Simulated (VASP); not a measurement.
# CoSi (P1) in VASP: single point with PBEsol

Aim: the single point of CoSi with PBEsol.

Program: VASP 6.6.1. These are calculated values, not measurements. Logs are shortened: lines on timing, memory, paths and dates and some standing lists are left out, and cuts for length are marked.

### 1 The cell of the first run

The typed cell holds 8 atoms: a = 4.386 Å, b = 4.386 Å, c = 4.386 Å, α = 90.00°, β = 90.00°, γ = 90.00°.

### 2 Single point, PBEsol (atom 1 (Co) moved -0.050 Å towards its neighbour atom 2 (Co) at 2.698 Å)

INCAR

```
SYSTEM = CoSi
ALGO = Fast ; EDIFF = 1E-6
ENCUT = 520 ; GGA = PS
ISIF = 2 ; ISMEAR = 0
LASPH = .TRUE. ; LCHARG = .TRUE.
LELF = .TRUE. ; LREAL = .FALSE.
LVHAR = .TRUE. ; LWAVE = .FALSE.
NBANDS = 36 ; NELM = 80
PREC = Accurate ; SIGMA = 0.15
```

KPOINTS

```
k-points
0
G
  10 10 10
  0 0 0
```

POSCAR

```
CoSi
1.0
    4.3858255225      0.0000000000      0.0000000000
    0.0000000000      4.3858255225      0.0000000000
    0.0000000000      0.0000000000      4.3858255225
Co Si
4 4
Direct
    0.1417767124      0.1510430384      0.1549110003
    0.3543553257      0.8543553257      0.6456446743
    0.6456446743      0.3543553257      0.8543553257
    0.8543553257      0.6456446743      0.3543553257
    0.8433288496      0.8433288496      0.8433288496
    0.6566711504      0.1566711504      0.3433288496
    0.3433288496      0.6566711504      0.1566711504
    0.1566711504      0.3433288496      0.6566711504
```

Potentials or basis: VASP PAW PBE potentials, release 64 (Co, Si).

Started as:

```sh
cat potpaw_PBE.64/Co/POTCAR potpaw_PBE.64/Si/POTCAR > POTCAR
mpirun -np 1 vasp_std > vasp.out
```

OUTCAR:

```text
SYSTEM = CoSi
   EDIFF = 1E-6
   ENCUT = 520
   GGA = PS
   ISIF = 2
   ISMEAR = 0
   LASPH = .TRUE.
   LREAL = .FALSE.
   NELM = 80
   PREC = Accurate

 ion  position               nearest neighbor table
   1  0.142  0.151  0.155-   6 2.28   5 2.32   7 2.34   8 2.34   8 2.36   7 2.39   6 2.40   4 2.66
                             2 2.68   4 2.70   3 2.70   3 2.72   2 2.75
   2  0.354  0.854  0.646-   6 2.30   5 2.31   7 2.31   8 2.31   7 2.40   8 2.40   5 2.40   1 2.68
                             3 2.70   3 2.70   4 2.70   4 2.70   1 2.75
   3  0.646  0.354  0.854-   7 2.30   6 2.31   5 2.31   8 2.31   6 2.40   8 2.40   5 2.40   1 2.70
                             4 2.70   2 2.70   2 2.70   4 2.70   1 2.72
   4  0.854  0.646  0.354-   8 2.30   6 2.31   7 2.31   5 2.31   5 2.40   6 2.40   7 2.40   1 2.66
                             1 2.70   3 2.70   2 2.70   2 2.70   3 2.70
   5  0.843  0.843  0.843-   2 2.31   3 2.31   4 2.31   1 2.32   4 2.40   3 2.40   2 2.40   6 2.71
                             7 2.71   8 2.71   6 2.71   8 2.71   7 2.71
   6  0.657  0.157  0.343-   1 2.28   2 2.30   3 2.31   4 2.31   3 2.40   4 2.40   1 2.40   8 2.71
                             5 2.71   5 2.71   7 2.71   7 2.71   8 2.71
   7  0.343  0.657  0.157-   3 2.30   2 2.31   4 2.31   1 2.34   1 2.39   2 2.40   4 2.40   8 2.71
                             5 2.71   8 2.71   6 2.71   6 2.71   5 2.71
   8  0.157  0.343  0.657-   4 2.30   3 2.31   2 2.31   1 2.34   1 2.36   2 2.40   3 2.40   7 2.71
                             5 2.71   7 2.71   5 2.71   6 2.71   6 2.71

  LATTYP: Found a simple cubic cell.
 ALAT       =     4.3858255225

  Lattice vectors:

 A1 = (   4.3858255225,   0.0000000000,   0.0000000000)
 A2 = (   0.0000000000,   4.3858255225,   0.0000000000)
 A3 = (   0.0000000000,   0.0000000000,   4.3858255225)

Analysis of symmetry for initial positions (statically):
=====================================================================
 Subroutine PRICEL returns:
 Original cell was already a primitive cell.

 Routine SETGRP: Setting up the symmetry group for a
 simple cubic supercell.

 Subroutine GETGRP returns: Found  1 space group operations
 (whereof  1 operations were pure point group operations)
 out of a pool of 48 trial point group operations.

The static configuration has the point symmetry C_1 .

Analysis of symmetry for dynamics (positions and initial velocities):
=====================================================================
 Subroutine PRICEL returns:
 Original cell was already a primitive cell.

 Routine SETGRP: Setting up the symmetry group for a
 simple cubic supercell.

 Subroutine GETGRP returns: Found  1 space group operations
 (whereof  1 operations were pure point group operations)
 out of a pool of 48 trial point group operations.

The dynamic configuration has the point symmetry C_1 .

 Subroutine INISYM returns: Found  1 space group operations
 (whereof  1 operations are pure point group operations),
 and found     1 'primitive' translations

----------------------------------------------------------------------------------------

                                     Primitive cell

  volume of cell :      84.3634

  direct lattice vectors                    reciprocal lattice vectors
     4.385825523  0.000000000  0.000000000     0.228007246  0.000000000  0.000000000
     0.000000000  4.385825523  0.000000000     0.000000000  0.228007246  0.000000000
     0.000000000  0.000000000  4.385825523     0.000000000  0.000000000  0.228007246

  length of vectors
     4.385825523  4.385825523  4.385825523     0.228007246  0.228007246  0.228007246

  position of ions in fractional coordinates (direct lattice)
     0.141776712  0.151043038  0.154911000
     0.354355326  0.854355326  0.645644674
     0.645644674  0.354355326  0.854355326
     0.854355326  0.645644674  0.354355326
     0.843328850  0.843328850  0.843328850
     0.656671150  0.156671150  0.343328850
     0.343328850  0.656671150  0.156671150
     0.156671150  0.343328850  0.656671150

  ion indices of the primitive-cell ions
   primitive index   ion index
                 1           1
                 2           2
                 3           3
                 4           4
                 5           5
                 6           6
                 7           7
                 8           8

----------------------------------------------------------------------------------------

 KPOINTS: k-points

Automatic generation of k-mesh.
 Grid dimensions read from file:
 generate k-points for:   10   10   10

 Generating k-lattice:

  Cartesian coordinates                     Fractional coordinates (reciprocal lattice)
     0.022800725  0.000000000  0.000000000     0.100000000  0.000000000  0.000000000
     0.000000000  0.022800725  0.000000000     0.000000000  0.100000000  0.000000000
     0.000000000  0.000000000  0.022800725     0.000000000  0.000000000  0.100000000

  Length of vectors
     0.022800725  0.022800725  0.022800725

  Shift w.r.t. Gamma in fractional coordinates (k-lattice)
     0.000000000  0.000000000  0.000000000

 Subroutine IBZKPT returns following result:
 ===========================================

 Found    504 irreducible k-points:

 Following reciprocal coordinates:
            Coordinates               Weight
  0.000000  0.000000  0.000000      1.000000
  0.100000  0.000000  0.000000      2.000000
  0.000000  0.100000  0.000000      2.000000
  0.000000  0.000000  0.100000      2.000000
  0.200000  0.000000  0.000000      2.000000
  0.000000  0.200000  0.000000      2.000000
[... 16 lines left out ...]
  0.200000  0.100000  0.000000      2.000000
  0.000000  0.200000  0.100000      2.000000
 [... further k-points ...]
   k-points           NKPTS =    504   k-points in BZ     NKDIM =    504   number of bands    NBANDS=     36
   number of dos      NEDOS =    301   number of ions     NIONS =      8
   total plane-waves  NPLWV =  46656
   dimension x,y,z NGX =    36 NGY =   36 NGZ =   36
   dimension x,y,z NGXF=    72 NGYF=   72 NGZF=   72
   ions per type =               4   4
   NGX,Y,Z   is equivalent  to a cutoff of  13.65, 13.65, 13.65 a.u.
   NGXF,Y,Z  is equivalent  to a cutoff of  27.29, 27.29, 27.29 a.u.
 SYSTEM =  CoSi
   PREC   = accura    normal or accurate (medium, high low for compatibility)
   ISTART =      0    job   : 0-new  1-cont  2-samecut
   ICHARG =      2    charge: 1-file 2-atom 10-const
   ISPIN  =      1    spin polarized calculation?
   LNONCOLLINEAR =      F non collinear calculations
   LSORBIT =      F    spin-orbit coupling
   LASPH  =      T    aspherical Exc in radial PAW
   ENCUT  =  520.0 eV  38.22 Ry    6.18 a.u.   8.15  8.15  8.15*2*pi/ulx,y,z
   NELM   =     80;   NELMIN=  2; NELMDL= -5     # of ELM steps
   EDIFF  = 0.1E-05   stopping-criterion for ELM
   LREAL  =      F    real-space projection
[... 7 lines left out ...]
   TEBEG  =    0.0;   TEEND  =   0.0 temperature during run
   PSTRESS=    0.0 pullay stress
   NELECT =      52.0000    total number of electrons
   NUPDOWN=      -1.0000    fix difference up-down
   EMIN   =  10.00;   EMAX   =-10.00  energy-range for DOS
   EFERMI =   0.00;   METHOD = LEGACY
   ISMEAR =     0;   SIGMA  =   0.15  broadening in eV -4-tet -1-fermi 0-gaus
   EFERMI_NEDOS =   21; number of points for ismear=-14 and -15
   IALGO  =     68    algorithm
   IMIX   =      4    mixing-type and parameters
     AMIX     =   0.40;   BMIX     =  1.00
     AMIX_MAG =   1.60;   BMIX_MAG =  1.00
  volume/ion in A,a.u.               =      10.55        71.16
  Fermi-wavevector in a.u.,A,eV,Ry     =   1.393236  2.632834 26.410347  1.941106
  Thomas-Fermi vector in A             =   2.516901
   LORBIT       =      0    0 simple, 1 ext, 2 COOP (PROOUT), +10 PAW based schemes
   GGA     = PS    functional components
   LHFCALC =     F    Hartree Fock is set to
   AEXX    =    0.0000 exact exchange contribution
   IVDW    =     0    specifies the selected vdW correction
   LEPSILON=     F    determine dielectric tensor
   LRPA    =     F    only Hartree local field effects (RPA)
 non-spin polarized calculation
 RMM-DIIS sequential band-by-band and
 Gauss-broadening in eV      SIGMA  =   0.15
  energy-cutoff  :      520.00
  volume of cell :       84.36
 maximum number of plane-waves:      2301
 NGX is ok and might be reduce to    36

 number of electron      51.9999995 magnetization

 Free energy of the ion-electron system (eV)
  ---------------------------------------------------
  ext. energy  EPLUGINS =         0.00000000
  ---------------------------------------------------
  free energy    TOTEN  =       -59.81505225 eV

  energy without entropy =      -59.79876028  energy(sigma->0) =      -59.80690626

 E-fermi :  12.5030     XC(G=0): -13.1294

 val. band max:       12.4992195591   @ k =   0.5000   0.4000   0.4000
 cond. band min:      12.5057123059   @ k =   0.5000  -0.4000   0.4000
 fundamental gap:      0.0064927468
 Fermi energy:        12.5029609443

 k-point     1 :       0.0000    0.0000    0.0000
  band No.  band energies     occupation
      1      -1.4553      2.00000
      2       4.1501      2.00000
      3       4.1578      2.00000
      4       4.1609      2.00000
      5       6.8215      2.00000
      6       6.8321      2.00000
[... 28 lines left out ...]
     35      16.1976      0.00000
     36      17.3884      0.00000

 k-point     2 :       0.1000    0.0000    0.0000
  band No.  band energies     occupation
      1      -1.3789      2.00000
      2       3.5332      2.00000
      3       4.2054      2.00000
      4       4.6287      2.00000
      5       6.4596      2.00000
      6       6.8768      2.00000
[... 28 lines left out ...]
     35      16.4671      0.00000
     36      17.7709      0.00000

 k-point     3 :       0.0000    0.1000    0.0000
  band No.  band energies     occupation
      1      -1.3789      2.00000
      2       3.5337      2.00000
      3       4.2005      2.00000
      4       4.6318      2.00000
      5       6.4645      2.00000
      6       6.8708      2.00000
[... 28 lines left out ...]
     35      16.4557      0.00000
     36      17.7068      0.00000

 k-point     4 :       0.0000    0.0000    0.1000
  band No.  band energies     occupation
      1      -1.3789      2.00000
      2       3.5326      2.00000
      3       4.2069      2.00000
      4       4.6280      2.00000
      5       6.4531      2.00000
      6       6.8848      2.00000
[... 28 lines left out ...]
     35      16.4734      0.00000
     36      17.6947      0.00000

 k-point     5 :       0.2000    0.0000    0.0000
  band No.  band energies     occupation
      1      -1.1510      2.00000
      2       2.7660      2.00000
      3       4.3471      2.00000
      4       5.0188      2.00000
      5       6.2489      2.00000
      6       6.9935      2.00000
[... 655 lines left out ...]
 k-point    22 :       0.0000   -0.1000    0.1000
  band No.  band energies     occupation
      1      -1.3027      2.00000
      2       3.3803      2.00000
      3       4.0070      2.00000
      4       4.8645      2.00000
      5       6.3357      2.00000
      6       7.0009      2.00000
[... 28 lines left out ...]
     35      16.8413      0.00000
     36      17.8061      0.00000

 k-point    23 :       0.2000    0.1000    0.0000
  band No.  band energies     occupation
      1      -1.0755      2.00000
      2       2.7775      2.00000
      3       4.0381      2.00000
      4       5.1725      2.00000
      5       6.2244      2.00000
      6       7.0024      2.00000
[... 28 lines left out ...]
     35      17.3134      0.00000
     36      17.8493      0.00000

 k-point    24 :       0.0000    0.2000    0.1000
  band No.  band energies     occupation
      1      -1.0756      2.00000
      2       2.7770      2.00000
      3       4.0385      2.00000
      4       5.1650      2.00000
      5       6.2288      2.00000
      6       6.9968      2.00000
[... 28 lines left out ...]
     35      17.2829      0.00000
     36      17.8219      0.00000

 [... further k-points ...]

------------------------ aborting loop because EDIFF is reached ----------------------------------------

  FORCE on cell =-STRESS in cart. coord.  units (eV):
  Direction    XX          YY          ZZ          XY          YZ          ZX
  --------------------------------------------------------------------------------------
  -------------------------------------------------------------------------------------
  Total        0.1377978      0.0818206      0.0395606      0.0065127      0.1229892     -0.1501271
  in kB        2.6169705      1.5538864      0.7513106      0.1236849      2.3357340     -2.8511212
  external PRESSURE =       1.6407225 kB  Pullay stress =       0.0000000 kB

 VOLUME and BASIS-vectors are now :
 -----------------------------------------------------------------------------
  energy-cutoff  :      520.00
  volume of cell :       84.36
      direct lattice vectors                 reciprocal lattice vectors
     4.385825523  0.000000000  0.000000000     0.228007246  0.000000000  0.000000000
     0.000000000  4.385825523  0.000000000     0.000000000  0.228007246  0.000000000
     0.000000000  0.000000000  4.385825523     0.000000000  0.000000000  0.228007246

 POSITION                                       TOTAL-FORCE (eV/Angst)
 -----------------------------------------------------------------------------------
      0.62181      0.66245      0.67941         0.254629     -0.302582     -0.531326
      1.55414      3.74705      2.83168        -0.046488      0.023042      0.098440
      2.83168      1.55414      3.74705        -0.018408     -0.011133      0.034779
      3.74705      2.83168      1.55414        -0.064448      0.091023      0.021881
      3.69869      3.69869      3.69869         0.074015      0.066730      0.069248
      2.88005      0.68713      1.50578        -0.129148      0.022867      0.085096
      1.50578      2.88005      0.68713        -0.058320      0.103199      0.028949
      0.68713      1.50578      2.88005        -0.011831      0.006853      0.192933
 -----------------------------------------------------------------------------------
    total drift:                               -0.000135      0.000092     -0.000079

  FREE ENERGIE OF THE ION-ELECTRON SYSTEM (eV)
  ---------------------------------------------------
  free  energy   TOTEN  =       -59.8150522465 eV

  energy  without entropy=      -59.7987602801  energy(sigma->0) =      -59.80690626
```

Wall time 56 min (1 thread of Oxide Virtual Turin-like, shared host); peak memory 1.1 GiB.

Results:

```
Free energy            : -59.8151 eV
Pressure               : 0.2 GPa
Largest force          : 0.662 eV/Å
Band gap on the k mesh : zero (bands 26 and 27 overlap by 0.23 eV)
```

Forces in eV/Å, atoms in the order of the input:
```
Co   0.255 -0.303 -0.531
Co  -0.046  0.023  0.098
Co  -0.018 -0.011  0.035
Co  -0.064  0.091  0.022
Si   0.074  0.067  0.069
Si  -0.129  0.023  0.085
Si  -0.058  0.103  0.029
Si  -0.012  0.007  0.193
```

Caveat: the cell differs from its parent crystal (atom 1 (Co) moved -0.050 Å towards its neighbour atom 2 (Co) at 2.698 Å); the PAW data sets were made with another functional, which shifts forces and pressure a little. Spin polarisation is off, so any magnetic state and its effect on volume and gap are missing.
